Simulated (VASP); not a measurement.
# Mo (Imma) in VASP: further runs

Mo is run at these levels: PBEsol; tasks: single point.

Program: VASP 6.6.1. These are calculated values, not measurements. Logs are shortened: lines on timing, memory, paths and dates and some standing lists are left out, and cuts for length are marked.

### Step 1. The cell of the first run

Symmetry: Imma, No. 74, orthorhombic system. The conventional cell has a = 4.750 Å, b = 4.984 Å, c = 2.742 Å, α = 90.00°, β = 90.00°, γ = 90.00°. Within 3.3 Å of Mo (site symmetry mm2) lie 8 Mo at 2.50 to 2.85 Å.

### Step 2. Single point, PBEsol (atoms displaced along a vibrational mode)

INCAR reads:

```
  ALGO = Fast
  EDIFF = 1E-7
  ENCUT = 520
  GGA = PS
  ISIF = 2
  ISMEAR = 0
  LASPH = True
  LCHARG = False
  LREAL = False
  LWAVE = False
  NBANDS = 21
  NELM = 80
  PREC = Accurate
  SIGMA = 0.15
```

KPOINTS reads:

```
k-points
0
Gamma
  24 24 24
```

POSCAR reads:

```
Mo
1.0
    2.7423354246      0.0000000000      0.0000000000
    1.3711677123     -2.3749321434     -2.4920710754
    1.3711677123      2.3749321434     -2.4920710754
Mo
2
Direct
    0.7864652694      0.2500000000      0.2500000000
    0.2135347306      0.7500000000      0.7500000000
```

Potentials or basis: VASP PAW PBE potentials, release 64 (Mo_sv).

Command:

```sh
> cat potpaw_PBE.64/Mo_sv/POTCAR > POTCAR
> mpirun -np 1 vasp_std > vasp.out
```

OUTCAR:

```text
EDIFF = 1E-7
   ENCUT = 520
   GGA = PS
   ISIF = 2
   ISMEAR = 0
   LASPH = True
   LREAL = False
   NELM = 80
   PREC = Accurate

 ion  position               nearest neighbor table
   1  0.786  0.250  0.250-   2 2.50   2 2.50   2 2.65   2 2.65   2 2.85   2 2.85
   2  0.214  0.750  0.750-   1 2.50   1 2.50   1 2.65   1 2.65   1 2.85   1 2.85

  LATTYP: Found a body centered orthorhombic cell.
 ALAT       =     2.7423354246
 B/A-ratio  =     1.7320508076
 C/A-ratio  =     1.8174808618

  Lattice vectors:

 A1 = (  -1.3711677123,   2.3749321434,   2.4920710754)
 A2 = (   1.3711677123,  -2.3749321434,   2.4920710754)
 A3 = (   1.3711677123,   2.3749321434,  -2.4920710754)

Analysis of symmetry for initial positions (statically):
=====================================================================
 Subroutine PRICEL returns:
 Original cell was already a primitive cell.

 Routine SETGRP: Setting up the symmetry group for a
 body centered orthorhombic supercell.

 Subroutine GETGRP returns: Found  8 space group operations
 (whereof  4 operations were pure point group operations)
 out of a pool of  8 trial point group operations.

The static configuration has the point symmetry C_2h.
 The point group associated with its full space group is D_2h.

Analysis of symmetry for dynamics (positions and initial velocities):
=====================================================================
 Subroutine PRICEL returns:
 Original cell was already a primitive cell.

 Routine SETGRP: Setting up the symmetry group for a
 body centered orthorhombic supercell.

 Subroutine GETGRP returns: Found  8 space group operations
 (whereof  4 operations were pure point group operations)
 out of a pool of  8 trial point group operations.

The dynamic configuration has the point symmetry C_2h.
 The point group associated with its full space group is D_2h.

 Subroutine INISYM returns: Found  8 space group operations
 (whereof  4 operations are pure point group operations),
 and found     1 'primitive' translations

----------------------------------------------------------------------------------------

                                     Primitive cell

  volume of cell :      32.4610

  direct lattice vectors                    reciprocal lattice vectors
     2.742335425  0.000000000  0.000000000     0.364652694  0.000000000  0.200636332
     1.371167712 -2.374932143 -2.492071075     0.000000000 -0.210532331 -0.200636332
     1.371167712  2.374932143 -2.492071075     0.000000000  0.210532331 -0.200636332

  length of vectors
     2.742335425  3.705512357  3.705512357     0.416204907  0.290824346  0.290824346

  position of ions in fractional coordinates (direct lattice)
     0.786465269  0.250000000  0.250000000
     0.213534731  0.750000000  0.750000000

  ion indices of the primitive-cell ions
   primitive index   ion index
                 1           1
                 2           2

----------------------------------------------------------------------------------------

 KPOINTS: k-points

Automatic generation of k-mesh.
 Grid dimensions read from file:
 generate k-points for:   24   24   24

 Generating k-lattice:

  Cartesian coordinates                     Fractional coordinates (reciprocal lattice)
     0.015193862  0.000000000  0.008359847     0.041666667  0.000000000  0.000000000
     0.000000000 -0.008772180 -0.008359847     0.000000000  0.041666667  0.000000000
     0.000000000  0.008772180 -0.008359847     0.000000000  0.000000000  0.041666667

  Length of vectors
     0.017341871  0.012117681  0.012117681

  Shift w.r.t. Gamma in fractional coordinates (k-lattice)
     0.000000000  0.000000000  0.000000000

 Subroutine IBZKPT returns following result:
 ===========================================

 Found   1963 irreducible k-points:

 Following reciprocal coordinates:
            Coordinates               Weight
  0.000000  0.000000  0.000000      1.000000
  0.041667  0.000000  0.000000      4.000000
  0.083333  0.000000  0.000000      4.000000
  0.125000  0.000000  0.000000      4.000000
  0.166667  0.000000  0.000000      4.000000
  0.208333  0.000000  0.000000      4.000000
[... 16 lines left out ...]
  0.375000  0.041667  0.000000      8.000000
  0.416667  0.041667  0.000000      8.000000
 [... further k-points ...]
   k-points           NKPTS =   1963   k-points in BZ     NKDIM =   1963   number of bands    NBANDS=     21
   number of dos      NEDOS =    301   number of ions     NIONS =      2
   total plane-waves  NPLWV =  15680
   dimension x,y,z NGX =    20 NGY =   28 NGZ =   28
   dimension x,y,z NGXF=    40 NGYF=   56 NGZF=   56
   ions per type =               2
   NGX,Y,Z   is equivalent  to a cutoff of  12.12, 12.56, 12.56 a.u.
   NGXF,Y,Z  is equivalent  to a cutoff of  24.25, 25.12, 25.12 a.u.
 SYSTEM =  unknown system
   PREC   = accura    normal or accurate (medium, high low for compatibility)
   ISTART =      0    job   : 0-new  1-cont  2-samecut
   ICHARG =      2    charge: 1-file 2-atom 10-const
   ISPIN  =      1    spin polarized calculation?
   LNONCOLLINEAR =      F non collinear calculations
   LSORBIT =      F    spin-orbit coupling
   LASPH  =      T    aspherical Exc in radial PAW
   ENCUT  =  520.0 eV  38.22 Ry    6.18 a.u.   5.10  6.89  6.89*2*pi/ulx,y,z
   NELM   =     80;   NELMIN=  2; NELMDL= -5     # of ELM steps
   EDIFF  = 0.1E-06   stopping-criterion for ELM
   LREAL  =      F    real-space projection
   EDIFFG = 0.1E-05   stopping-criterion for IOM
   NSW    =      0    number of steps for IOM
   IBRION =     -1    ionic relax: 0-MD 1-quasi-New 2-CG
   NFREE  =      0    steps in history (QN), initial steepest desc. (CG)
   ISIF   =      2    stress and relaxation
   ISYM   =      2    0-nonsym 1-usesym 2-fastsym
   POTIM  = 0.5000    time-step for ionic-motion
   TEBEG  =    0.0;   TEEND  =   0.0 temperature during run
   PSTRESS=    0.0 pullay stress
   NELECT =      28.0000    total number of electrons
   NUPDOWN=      -1.0000    fix difference up-down
   EMIN   =  10.00;   EMAX   =-10.00  energy-range for DOS
   EFERMI =   0.00;   METHOD = LEGACY
   ISMEAR =     0;   SIGMA  =   0.15  broadening in eV -4-tet -1-fermi 0-gaus
   EFERMI_NEDOS =   21; number of points for ismear=-14 and -15
   IALGO  =     68    algorithm
   IMIX   =      4    mixing-type and parameters
     AMIX     =   0.40;   BMIX     =  1.00
     AMIX_MAG =   1.60;   BMIX_MAG =  1.00
  volume/ion in A,a.u.               =      16.23       109.53
  Fermi-wavevector in a.u.,A,eV,Ry     =   1.558380  2.944912 33.042416  2.428549
  Thomas-Fermi vector in A             =   2.661893
   LORBIT       =      0    0 simple, 1 ext, 2 COOP (PROOUT), +10 PAW based schemes
   GGA     = PS    functional components
   LHFCALC =     F    Hartree Fock is set to
   AEXX    =    0.0000 exact exchange contribution
   IVDW    =     0    specifies the selected vdW correction
   LEPSILON=     F    determine dielectric tensor
   LRPA    =     F    only Hartree local field effects (RPA)
 non-spin polarized calculation
 RMM-DIIS sequential band-by-band and
 Gauss-broadening in eV      SIGMA  =   0.15
  energy-cutoff  :      520.00
  volume of cell :       32.46
 maximum number of plane-waves:       900
   NGX = 11   NGY = 13   NGZ = 13

 number of electron      27.9999999 magnetization

 Free energy of the ion-electron system (eV)
  ---------------------------------------------------
  ext. energy  EPLUGINS =         0.00000000
  ---------------------------------------------------
  free energy    TOTEN  =       -21.75025390 eV

  energy without entropy =      -21.73006305  energy(sigma->0) =      -21.74015847

 E-fermi :  11.7185     XC(G=0): -13.2260

 val. band max:       11.7182454175   @ k =   0.0000   0.1250   0.1250
 cond. band min:      11.7192424058   @ k =  -0.0833  -0.3750   0.2083
 fundamental gap:      0.0009969883
 Fermi energy:        11.7185042139

 k-point     1 :       0.0000    0.0000    0.0000
  band No.  band energies     occupation
      1     -49.2271      2.00000
      2     -48.7010      2.00000
      3     -24.0634      2.00000
      4     -23.6282      2.00000
      5     -22.6258      2.00000
      6     -22.5369      2.00000
[... 13 lines left out ...]
     20      18.4270      0.00000
     21      19.1361      0.00000

 k-point     2 :       0.0417    0.0000    0.0000
  band No.  band energies     occupation
      1     -49.2231      2.00000
      2     -48.7014      2.00000
      3     -24.0548      2.00000
      4     -23.6237      2.00000
      5     -22.6416      2.00000
      6     -22.5547      2.00000
[... 13 lines left out ...]
     20      18.7556      0.00000
     21      19.4074      0.00000

 k-point     3 :       0.0833    0.0000    0.0000
  band No.  band energies     occupation
      1     -49.2112      2.00000
      2     -48.7026      2.00000
      3     -24.0291      2.00000
      4     -23.6100      2.00000
      5     -22.6876      2.00000
      6     -22.6067      2.00000
[... 13 lines left out ...]
     20      19.3552      0.00000
     21      20.0581      0.00000

 k-point     4 :       0.1250    0.0000    0.0000
  band No.  band energies     occupation
      1     -49.1918      2.00000
      2     -48.7049      2.00000
      3     -23.9873      2.00000
      4     -23.5878      2.00000
      5     -22.7604      2.00000
      6     -22.6885      2.00000
[... 13 lines left out ...]
     20      20.0816      0.00000
     21      20.8743      0.00000

 k-point     5 :       0.1667    0.0000    0.0000
  band No.  band energies     occupation
      1     -49.1659      2.00000
      2     -48.7087      2.00000
      3     -23.9307      2.00000
      4     -23.5577      2.00000
      5     -22.8545      2.00000
      6     -22.7934      2.00000
[... 13 lines left out ...]
     20      20.8241      0.00000
     21      21.7402      0.00000
[... 382 lines left out ...]
     20      21.8627      0.00000
     21      24.1276      0.00000

 k-point    22 :       0.3333    0.0417    0.0000
  band No.  band energies     occupation
      1     -49.0343      2.00000
      2     -48.7317      2.00000
      3     -23.6967      2.00000
      4     -23.3919      2.00000
      5     -23.2795      2.00000
      6     -23.2671      2.00000
[... 13 lines left out ...]
     20      21.7445      0.00000
     21      24.3236      0.00000

 k-point    23 :       0.3750    0.0417    0.0000
  band No.  band energies     occupation
      1     -48.9955      2.00000
      2     -48.7478      2.00000
      3     -23.6179      2.00000
      4     -23.4096      2.00000
      5     -23.3603      2.00000
      6     -23.2958      2.00000
[... 13 lines left out ...]
     20      21.5430      0.00000
     21      23.7140      0.00000

 k-point    24 :       0.4167    0.0417    0.0000
  band No.  band energies     occupation
      1     -48.9585      2.00000
      2     -48.7674      2.00000
      3     -23.5713      2.00000
      4     -23.4545      2.00000
      5     -23.3914      2.00000
      6     -23.2741      2.00000
[... 13 lines left out ...]
     20      21.1763      0.00000
     21      22.9746      0.00000

 [... further k-points ...]

------------------------ aborting loop because EDIFF is reached ----------------------------------------

  FORCE on cell =-STRESS in cart. coord.  units (eV):
  Direction    XX          YY          ZZ          XY          YZ          ZX
  --------------------------------------------------------------------------------------
  -------------------------------------------------------------------------------------
  Total       -0.1974186      0.7774297      0.0442753      0.0000000      0.0000000     -0.0000000
  in kB       -9.7439824     38.3715635      2.1852955      0.0000000      0.0000000     -0.0000000
  external PRESSURE =      10.2709589 kB  Pullay stress =       0.0000000 kB

 VOLUME and BASIS-vectors are now :
 -----------------------------------------------------------------------------
  energy-cutoff  :      520.00
  volume of cell :       32.46
      direct lattice vectors                 reciprocal lattice vectors
     2.742335425  0.000000000  0.000000000     0.364652694  0.000000000  0.200636332
     1.371167712 -2.374932143 -2.492071075     0.000000000 -0.210532331 -0.200636332
     1.371167712  2.374932143 -2.492071075     0.000000000  0.210532331 -0.200636332

 POSITION                                       TOTAL-FORCE (eV/Angst)
 -----------------------------------------------------------------------------------
      2.84234      0.00000     -1.24604        -0.078235      0.000000     -0.000000
      2.64234      0.00000     -3.73811         0.078235      0.000000      0.000000
 -----------------------------------------------------------------------------------
    total drift:                                0.000000      0.000000     -0.000000

  FREE ENERGIE OF THE ION-ELECTRON SYSTEM (eV)
  ---------------------------------------------------
  free  energy   TOTEN  =       -21.7502538965 eV

  energy  without entropy=      -21.7300630478  energy(sigma->0) =      -21.74015847
```

Wall time 8 min (1 thread of Intel Xeon 6975P-C (Granite Rapids), shared host); peak memory 1 GiB.

What came out:

```yaml
Free_energy: -21.7503 eV
Pressure: 1.0 GPa
Largest_force: 0.078 eV/Å
Band_gap_on_the_k_mesh: zero (bands 14 and 15 overlap by 1.88 eV)
```

Forces on the atoms (eV/Å):
```
Mo  -0.078  0.000  0.000
Mo   0.078  0.000  0.000
```

Caveat: the cell differs from its parent crystal (atoms displaced along a vibrational mode); the PAW data sets were made with another functional, which shifts forces and pressure a little.

(Part 1 of 2 ends here.)
